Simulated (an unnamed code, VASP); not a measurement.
**CuCl in VASP and in the unnamed code**

```xyz
2
Lattice="0.0000 2.5791 2.5791 2.5791 0.0000 2.5791 2.5791 2.5791 0.0000" Properties=species:S:1:pos:R:3 pbc="T T T"
Cu    0.0000    0.0000    0.0000
Cl    1.2896    1.2896    1.2896
```

Change from the starting cell: hydrostatic strain -3.7%.

Alike in both runs: task single point; functional r2SCAN; k mesh 8 × 8 × 8; no spin polarisation.

|  | VASP | unnamed code |
| --- | --- | --- |
| version | VASP 6.6.1 | unnamed code |
| potentials or method | VASP PAW PBE potentials, release 64 (Cu, Cl) | plane waves, PAW |
| plane-wave cutoff (eV) | 660 | 500 |
| occupations | gaussian, width 0.01 eV | fixed |
| valence electrons in the cell | 18 | 26 |

The unnamed code gave:

```
gap on the k mesh at the Fermi level (eV) : 1.25
pressure (GPa)                            : 8.6
```

Problem. Estimate VASP's values.

Solution. gap on the k mesh at the Fermi level (eV): 1.24; pressure (GPa): 8.7.

VASP's potentials were made for PBE, not for r2SCAN. VASP's potentials hold 18 valence electrons a cell and the unnamed code's 26, so a difference there can come from the potentials and not from the codes.

Run times:

|  | VASP | unnamed code |
| --- | --- | --- |
| wall time | not given | 1.7 s |
| run on | 1 core | 4 threads |
| processor | Intel Xeon 8259CL | not recorded |
| launch command | `mpirun -np 1 vasp_std > vasp.out` | `dft run input.yaml --threads 4 --pin off --max-ram 3686MiB --backend cpu --events-out ev --progress --plain --runs-dir out` |

Each run was timed once on a shared host, so it is rough. A run may also have computed things that aren't shown. The unnamed code was a development build.
